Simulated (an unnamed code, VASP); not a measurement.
Two plane-wave programs on Ir

Contents of INCAR:

```
ALGO = Fast ; EDIFF = 1E-6
ENCUT = 520 ; GGA = PS
ISIF = 2 ; ISMEAR = 0
LASPH = True ; LCHARG = True
LELF = True ; LREAL = False
LVHAR = True ; LWAVE = False
NBANDS = 10 ; NELM = 60
PREC = Accurate ; SIGMA = 0.15
```

KPOINTS

```
k-points
0
Gamma
  22 22 22
```

Contents of POSCAR:

```
Ir
1.0
    0.0000000000      1.8621090000      1.8909045000
    1.8621090000      0.0000000000      1.8909045000
    1.8621090000      1.8621090000      0.0000000000
Ir
1
Direct
    0.0000000000      0.0000000000      0.0000000000
```

Input for the unnamed code:

```yaml
crystal:
  lattice:
    - [0.0, 1.862109, 1.8909045]
    - [1.862109, 0.0, 1.8909045]
    - [1.862109, 1.862109, 0.0]
  atoms:
    - { symbol: Ir, position: [0.0, 0.0, 0.0] }
basis:
  ecutwfc: 420
kpoints:
  mp_grid: { grid: [22, 22, 22] }
hamiltonian:
  xc: pbesol
scf:
  occupations: { method: gaussian, width: 0.15 }
output:
  forces: true
  stress: true
  eigenvalues: true
```

Change from the starting cell: strain -0.030 along x and y, -0.015 along z, atoms carried along.

Alike in both runs: task single point; functional PBEsol; k mesh 22 × 22 × 22; occupations gaussian, width 0.15 eV; no spin polarisation.

|  | VASP | unnamed code |
| --- | --- | --- |
| version | VASP 6.6.1 | unnamed code |
| potentials or method | VASP PAW PBE potentials, release 64 (Ir) | scalar-relativistic, plane waves, PAW |
| plane-wave cutoff (eV) | 520 | 420 |
| valence electrons in the cell | 9 | 17 |

The unnamed code gave:

| Item | Value |
| --- | --- |
| gap on the k mesh at the Fermi level (eV) | none |
| pressure (GPa) | 31.9 |
| traceless stress, the component that is largest in VASP (GPa) | -4.83 |

Q: Which values does VASP return?

A: gap on the k mesh at the Fermi level (eV): none; pressure (GPa): 33.5; traceless stress, the component that is largest in VASP (GPa): -4.83.

VASP's potentials were made for PBE, not for PBEsol. A gap of «none» marks a metal or a gap that the smearing closes. Both programs put the cell under a high pressure, so it lies far from rest at this level. The functional is the same, so the differences come from potentials, cutoffs and numerics. VASP's potentials hold 9 valence electrons a cell and the unnamed code's 17, so a difference there can come from the potentials and not from the codes.

Neither program's run includes spin-orbit coupling.

Run times:

- unnamed code: 8.5 s of wall time on 1 thread of an Intel Xeon Platinum 8259CL (Skylake/Cascade Lake), started by `dft run input.yaml --threads 1 --pin off --max-ram 2560MiB --backend cpu --events-out ev --progress --plain --runs-dir out`.

Each run was timed once on a host shared with other jobs, which can slow it. A time includes anything else that the run computed. The unnamed code was a development build. These times show the scale of the cost.
